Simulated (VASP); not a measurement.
# MnSb (Pm-3m) in VASP: notebook, part 2 of 2

VASP 6.6.1. Earlier steps stand in the parts before.

## (4) Single point, PBE

This run uses another cell than the first one, of 16.36 Å³/atom.

File INCAR:

```
SYSTEM = MnSb
ALGO     = Normal         ! electronic algorithm
EDIFF    = 1E-6           ! SCF threshold, eV
ENCUT    = 520            ! plane-wave cutoff, eV
GGA      = PE             ! functional
ISIF     = 2              ! what is computed and relaxed
ISMEAR   = 0              ! smearing method
LASPH    = .True.         ! aspherical terms in the spheres
LCHARG   = .True.         ! write CHGCAR
LELF     = .True.         ! ELF
LREAL    = .False.        ! projectors in reciprocal space
LVHAR    = .True.       
LWAVE    = .False.        ! write WAVECAR
NBANDS   = 16             ! bands
NELM     = 100            ! most SCF steps
PREC     = Accurate       ! precision mode
SIGMA    = 0.1            ! smearing width, eV
```

File KPOINTS:

```
k-points
0
Gamma
  12 12 12
  0 0 0
```

File POSCAR:

```
MnSb
1.0
    3.1987196318      0.0000000000      0.0000000000
    0.0000000000      3.1987196318      0.0000000000
    0.0000000000      0.0000000000      3.1987196318
Mn Sb
1 1
Direct
    0.0000000000      0.0000000000      0.0000000000
    0.5000000000      0.5000000000      0.5000000000
```

Command:

```bash
> cat potpaw_PBE.64/Mn_pv/POTCAR potpaw_PBE.64/Sb/POTCAR > POTCAR
> mpirun -np 1 vasp_std > vasp.out
```

Run time: 28 s. Hardware: 1 thread of Intel Xeon Platinum 8259CL at 2.50GHz (Skylake/Cascade Lake), shared host; peak memory 0.17 GiB.

Results (log left out):

| Item | Value |
| --- | --- |
| Free energy | -12.2957 eV |
| Pressure | -4.6 GPa |
| Band gap on the k mesh | zero (bands 9 and 10 overlap by 0.73 eV) |

Levels at points of the mesh, in eV from the Fermi level:
```
           k point  band 6  band 7  band 8  band 9  band 10  band 11  band 12  band 13
(0.00, 0.00, 0.00)   -1.91   -0.04   -0.04   -0.04     1.19     1.19     1.19     6.55
(0.50, 0.00, 0.00)   -1.55   -1.55   -1.54   -0.03     0.61     5.71     5.71     7.14
(0.50, 0.50, 0.00)   -5.05   -2.23   -0.61   -0.61     0.54     1.03     2.13     5.22
(0.50, 0.50, 0.50)   -4.85   -4.85    0.57    0.57     1.85     1.85     1.85     2.93
```

Caveat: the cell stands under tension; spin-orbit coupling is left out, which moves the levels of the heavy elements; the run has no spin polarisation. Spin polarisation is off, so any magnetic state and its effect on volume and gap are missing.

## (5) Single point, PBE

This run uses another cell than the first one, of 17.51 Å³/atom.

File INCAR:

```
PREC = Accurate ; ENCUT = 520
EDIFF = 1E-6 ; ISMEAR = 0
SIGMA = 0.1 ; LREAL = F
LASPH = T ; NELM = 80
ALGO = Normal ; ISIF = 2
LWAVE = F ; LCHARG = F
GGA = PE ; NBANDS = 16
```

File KPOINTS:

```
Automatic mesh
0
Gamma
  12 12 12
```

File POSCAR:

```
MnSb
1.0
    3.2714425735      0.0000000000      0.0000000000
    0.0000000000      3.2714425735      0.0000000000
    0.0000000000      0.0000000000      3.2714425735
Mn Sb
1 1
Direct
    0.0000000000      0.0000000000      0.0000000000
    0.5000000000      0.5000000000      0.5000000000
```

Command:

```bash
> cat potpaw_PBE.64/Mn_pv/POTCAR potpaw_PBE.64/Sb/POTCAR > POTCAR
> mpirun -np 1 vasp_std > vasp.out
```

It took 24 s on 1 thread of Intel Xeon Platinum 8259CL at 2.50GHz (Skylake/Cascade Lake), shared host; peak memory 0.17 GiB.

It converged, with:

```yaml
Free_energy: -12.1790 eV
Pressure: -11.4 GPa
Band_gap_on_the_k_mesh: zero (bands 9 and 10 overlap by 0.68 eV)
```

Levels at points of the mesh, in eV from the Fermi level:
```csv
k point,band 5,band 6,band 7,band 8,band 9,band 10,band 11,band 12,band 13,band 14
"(0.00, 0.00, 0.00)",-1.70,-1.70,-0.03,-0.03,-0.03,1.10,1.10,1.10,5.71,7.34
"(0.50, 0.00, 0.00)",-7.10,-1.41,-1.41,-1.35,-0.01,0.56,5.21,5.21,7.06,7.59
"(0.50, 0.50, 0.00)",-4.73,-4.73,-2.04,-0.54,-0.54,0.49,0.83,1.94,4.78,9.92
"(0.50, 0.50, 0.50)",-4.48,-4.48,-4.48,0.52,0.52,1.87,1.87,1.87,2.68,2.68
```

Caveat: the cell stands under tension; spin-orbit coupling is left out, which moves the levels of the heavy elements; the run has no spin polarisation. Spin polarisation is off, so any magnetic state and its effect on volume and gap are missing.

## (6) Single point, PBE

This run uses another cell than the first one, of 18.27 Å³/atom.

File INCAR:

```
  PREC = Accurate
  ENCUT = 520
  EDIFF = 1E-6
  ISMEAR = 0
  SIGMA = 0.1
  LREAL = False
  LASPH = True
  NELM = 100
  ALGO = Normal
  ISIF = 2
  LWAVE = False
  LCHARG = False
  GGA = PE
  NBANDS = 16
```

File KPOINTS:

```
regular mesh
0
Gamma
  12 12 12
```

File POSCAR:

```
MnSb
1.0
    3.3181837824      0.0000000000      0.0000000000
    0.0000000000      3.3181837824      0.0000000000
    0.0000000000      0.0000000000      3.3181837824
Mn Sb
1 1
Direct
    0.0000000000      0.0000000000      0.0000000000
    0.5000000000      0.5000000000      0.5000000000
```

Potentials or basis: VASP PAW PBE potentials, release 64 (Mn_pv, Sb).

Command:

```bash
> cat potpaw_PBE.64/Mn_pv/POTCAR potpaw_PBE.64/Sb/POTCAR > POTCAR
> mpirun -np 1 vasp_std > vasp.out
```

Run time: 47 s. Hardware: 1 thread of Intel Xeon Platinum 8259CL at 2.50GHz (Skylake/Cascade Lake), shared host; peak memory 0.19 GiB.

The run converged. Its results:

```yaml
Free_energy: -12.0557 eV
Pressure: -14.5 GPa
Band_gap_on_the_k_mesh: zero (bands 9 and 10 overlap by 0.67 eV)
```

Levels at points of the mesh, in eV from the Fermi level:
```tsv
k point	band 7	band 8	band 9	band 10	band 11	band 12
(0.00, 0.00, 0.00)	-0.02	-0.02	-0.02	1.05	1.05	1.05
(0.50, 0.00, 0.00)	-1.32	-1.24	-0.01	0.52	4.92	4.92
(0.50, 0.50, 0.00)	-1.92	-0.50	-0.50	0.46	0.72	1.84
(0.50, 0.50, 0.50)	-4.27	0.49	0.49	1.89	1.89	1.89
```

Caveat: the cell stands under tension; spin-orbit coupling is left out, which moves the levels of the heavy elements; the run has no spin polarisation. Spin polarisation is off, so any magnetic state and its effect on volume and gap are missing.

## (7) Summary

| spin | cell | k mesh | gap on the mesh (eV) | pressure (GPa) |
| --- | --- | --- | --- | --- |
| off | a = 3.123 Å, 2 atoms | 12 × 12 × 12 | none | 5.7 |
| collinear, ferromagnetic start | a = 3.308 Å, 2 atoms | 6 × 6 × 6 | none | 3.4 |
| off | a = 3.199 Å, 2 atoms | 12 × 12 × 12 | none | -4.6 |
| off | a = 3.271 Å, 2 atoms | 12 × 12 × 12 | none | -11.4 |
| off | a = 3.318 Å, 2 atoms | 12 × 12 × 12 | none | -14.5 |

Alike in all rows: task single point; level PBE; potentials or basis VASP PAW PBE potentials, release 64 (Mn_pv, Sb); cutoff (eV) 520; smearing gaussian 0.1 eV.

Caveats: spin-orbit coupling is left out, which moves the levels of the heavy elements; the cell stands under tension (at least some runs); the cell stands under pressure (at least some runs); a cell with one magnetic atom can't hold antiferromagnetic order, which such compounds often take (at least some runs).

Total energies depend on the potentials used, so only differences within one code and one set of settings carry meaning.
